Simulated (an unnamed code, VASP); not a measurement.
## Two plane-wave programs on Ba

```
CELL_PARAMETERS angstrom
7.78100 0.00000 0.00000
0.00000 7.78100 0.00000
0.00000 0.00000 7.78100
ATOMIC_POSITIONS crystal
Ba 0.00000 0.00000 0.00000
Ba 0.50000 0.50000 0.50000
Ba 0.25000 0.00000 0.50000
Ba 0.75000 0.00000 0.50000
Ba 0.50000 0.25000 0.00000
Ba 0.50000 0.75000 0.00000
Ba 0.00000 0.50000 0.25000
Ba 0.00000 0.50000 0.75000
```

Alike in both runs: functional PBEsol; k mesh 4 × 4 × 4; occupations fermi-dirac, width 0.1 eV; no spin polarisation.

The unnamed code relaxed the structure, and its values are those at the end. VASP's run is a single point on that final structure, the one shown.

|  | VASP | unnamed code |
| --- | --- | --- |
| version | VASP 6.6.1 | unnamed code |
| potentials or method | VASP PAW PBE potentials, release 64 (Ba_sv) | plane waves (420 eV) with PAW, scalar-relativistic |
| plane-wave cutoff (eV) | 520 | 420 |
| valence electrons in the cell | 80 | 80 |

The unnamed code gave:

| Quantity | Value |
| --- | --- |
| pressure (GPa) | 0.0 |

**Question.** What did VASP give for the same quantities?

**Answer.** Pressure (GPa): 0.1.

VASP's potentials were made for PBE, not for PBEsol, and the unnamed code warns of the same on its side.

Neither program's run includes spin-orbit coupling.

Cost of the runs:

|  | unnamed code | VASP |
| --- | --- | --- |
| wall time | 24 s | not given |
| run on | 4 threads | 1 core |
| processor | Arm Neoverse V1 | Intel Xeon Platinum 8488C (Sapphire Rapids) |
| launch command | `dft run input.yaml --threads 4 --pin off --max-ram 8192MiB --backend cpu --events-out ev --progress --plain --runs-dir out` | `mpirun -np 1 vasp_std > vasp.out` |

Each run was timed once on a host shared with other jobs, which can slow it. The unnamed code's time covers its whole relaxation, of 4 steps. The unnamed code was a development build. These times show the scale of the cost.
